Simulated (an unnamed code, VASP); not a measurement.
One calculation of SnH2, two programs

```
Sn H
1.0
     0.00000    2.67287    2.67287
     2.67287    0.00000    2.67287
     2.67287    2.67287    0.00000
Sn H
1 2
Direct
  0.00000 0.00000 0.00000
  0.75000 0.75000 0.75000
  0.25000 0.25000 0.25000
```

Alike in both runs: functional PBE; k mesh 8 × 8 × 8; occupations gaussian, width 0.1 eV; no spin polarisation.

The unnamed code relaxed the structure, and its values are those at the end. VASP's run is a single point on that final structure, the one shown.

|  | VASP | unnamed code |
| --- | --- | --- |
| version | VASP 6.6.1 | unnamed code |
| potentials or method | VASP PAW PBE potentials, release 64 (Sn_d, H), cutoff 520 eV | scalar-relativistic, plane waves, PAW |
| valence electrons in the cell | 16 | 16 |

|  | VASP | unnamed code | unnamed code less VASP |
| --- | --- | --- | --- |
| gap on the k mesh at the Fermi level (eV) | none | none | - |
| pressure (GPa) | 0.0 | 0.1 | +0.11 |

A gap of «none» marks a metal or a gap that the smearing closes. The functional is the same, so the differences come from potentials, cutoffs and numerics.

How long it took:

|  | unnamed code | VASP |
| --- | --- | --- |
| wall time | 5 s | not given |
| run on | 1 thread | 1 core |
| processor | not recorded | Intel Xeon 8259CL |
| launch command | `dft run input.yaml --threads 1 --pin off --max-ram 1331MiB --backend cpu --events-out ev --progress --plain --runs-dir out` | `mpirun -np 1 vasp_std > vasp.out` |

Each run was timed once on a host shared with other jobs, which can slow it. The unnamed code's time covers its whole relaxation, of 10 steps. The unnamed code was a development build.
